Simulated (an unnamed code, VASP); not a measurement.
**Cd in VASP and in the unnamed code**

Contents of INCAR:

```
PREC = Accurate
ENCUT = 540
EDIFF = 1E-6
ISMEAR = -1
SIGMA = 0.1
LREAL = False
LASPH = True
NELM = 120
ALGO = Normal
ISIF = 2
LWAVE = False
LCHARG = False
GGA = CA
NBANDS = 16
GGA_COMPAT = False
```

KPOINTS

```
Automatic mesh
0
Gamma
  14 14 14
```

Contents of POSCAR:

```
Cd
1.0
    0.0000000000      2.0938732110      2.0938732110
    2.0938732110      0.0000000000      2.0938732110
    2.0938732110      2.0938732110      0.0000000000
Cd
1
Direct
    0.0000000000      0.0000000000      0.0000000000
```

Input for the unnamed code:

```yaml
crystal:
  lattice:
    - [0.0, 2.093873211, 2.093873211]
    - [2.093873211, 0.0, 2.093873211]
    - [2.093873211, 2.093873211, 0.0]
  atoms:
    - { symbol: Cd, position: [0.0, 0.0, 0.0] }
hamiltonian:
  xc: lda
  pseudopotentials:
    kind: paw
    paw:
      Cd: "pseudopotentials/Cd.paw"
basis:
  ecutwfc: 420
  fft_grid_basis: typed
kpoints:
  mp_grid: { grid: [14, 14, 14], shift: [0, 0, 0] }
magnetization:
  spin_polarized: false
scf:
  occupations: { method: fermi_dirac, width: 0.1 }
  lower_state_search: "off"
output:
  stress: true
```

Alike in both runs: task single point; functional LDA; k mesh 14 × 14 × 14; occupations fermi-dirac, width 0.1 eV; no spin polarisation.

|  | VASP | unnamed code |
| --- | --- | --- |
| version | VASP 6.6.1 | unnamed code |
| potentials or method | VASP PAW LDA potentials, release 64 (Cd_sv_GW), cutoff 540 eV | plane waves (420 eV) with PAW, scalar-relativistic |
| valence electrons in the cell | 20 | 20 |

```csv
,VASP,unnamed code,unnamed code less VASP
pressure (GPa),5.1,7.4,+2.32
```

LDA's correlation is that of Perdew and Zunger in VASP and of Perdew and Wang (1992) in the unnamed code.
